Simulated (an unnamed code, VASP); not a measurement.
**One calculation of Hf, two programs**

The input POSCAR:

```
Hf
1.0
    3.1314429137      0.0000000000      0.0000000000
   -1.5657214569      2.7119091138      0.0000000000
    0.0000000000      0.0000000000      4.9545506207
Hf
2
Direct
    0.6666666667      0.3333333333      0.7500000000
    0.3333333333      0.6666666667      0.2500000000
```

INCAR.step1

```
ALGO = Normal
EDIFF = 1E-5
ENCUT = 520
GGA = PE
ISIF = 2
ISMEAR = -1
LASPH = True
LCHARG = False
LREAL = False
LWAVE = True
NBANDS = 17
NELM = 60
PREC = Accurate
SIGMA = 0.05
```

INCAR.step2

```
AEXX = 0.2
AGGAC = 0.81
AGGAX = 0.72
ALDAC = 0.19
ALGO = Normal
EDIFF = 1E-6
ENCUT = 520
GGA = B5
ISIF = 2
ISMEAR = -1
ISTART = 1
LASPH = True
LCHARG = False
LHFCALC = True
LREAL = False
LWAVE = False
NBANDS = 17
NELM = 60
PREC = Accurate
PRECFOCK = Normal
SIGMA = 0.05
```

File KPOINTS:

```
k-points
0
Gamma
  5 5 3
```

File input.yaml:

```yaml
crystal:
  lattice:
    - [3.1314429137, 0.0, 0.0]
    - [-1.5657214569, 2.7119091138, 0.0]
    - [0.0, 0.0, 4.9545506207]
  atoms:
    - { symbol: Hf, position: [0.6666666667, 0.3333333333, 0.75] }
    - { symbol: Hf, position: [0.3333333333, 0.6666666667, 0.25] }
hamiltonian:
  xc: b3lyp5
  pseudopotentials: { kind: paw }
kpoints:
  mp_grid: { grid: [5, 5, 3] }
scf:
  occupations: { method: fermi_dirac, width: 0.05 }
output:
  forces: true
  stress: true
  eigenvalues: true
```

Alike in both runs: task single point; functional B3LYP5; k mesh 5 × 5 × 3; occupations fermi-dirac, width 0.05 eV; no spin polarisation.

|  | VASP | unnamed code |
| --- | --- | --- |
| version | VASP 6.6.1 | unnamed code |
| potentials or method | VASP PAW PBE potentials, release 64 (Hf_pv) | unnamed-code PAW |
| plane-wave cutoff (eV) | 520 | 420 |
| valence electrons in the cell | 20 | 52 |

The unnamed code gave:

```
gap on the k mesh at the Fermi level (eV)                     : none
pressure (GPa)                                                : 10.7
traceless stress, the component that is largest in VASP (GPa) : -3.73
```

Estimate VASP's values.

gap on the k mesh at the Fermi level (eV): none; pressure (GPa): 9.1; traceless stress, the component that is largest in VASP (GPa): -3.70.

VASP's potentials were made for PBE, not for B3LYP5. A gap of «none» marks a metal or a gap that the smearing closes. VASP's potentials hold 20 valence electrons a cell and the unnamed code's 52, so a difference there can come from the potentials and not from the codes.

The k mesh is coarse, so the values compare programs but aren't converged. Spin-orbit coupling is off throughout.

Run times:

|  | VASP | unnamed code |
| --- | --- | --- |
| wall time | not given | 15 s |
| run on | 1 core | 2 threads |
| processor | Intel Xeon Platinum 8259CL (Skylake/Cascade Lake) | Arm Neoverse V2 |
| launch command | `mpirun -np 1 vasp_std > vasp.out` | `dft run input.yaml --threads 2 --pin off --max-ram 5632MiB --backend cpu --events-out ev --progress --plain --runs-dir out` |

Each time is that of a single run on a host shared with other jobs, which can slow it. A run may also have computed things that aren't shown. The unnamed code was a development build. These times show the scale of the cost.
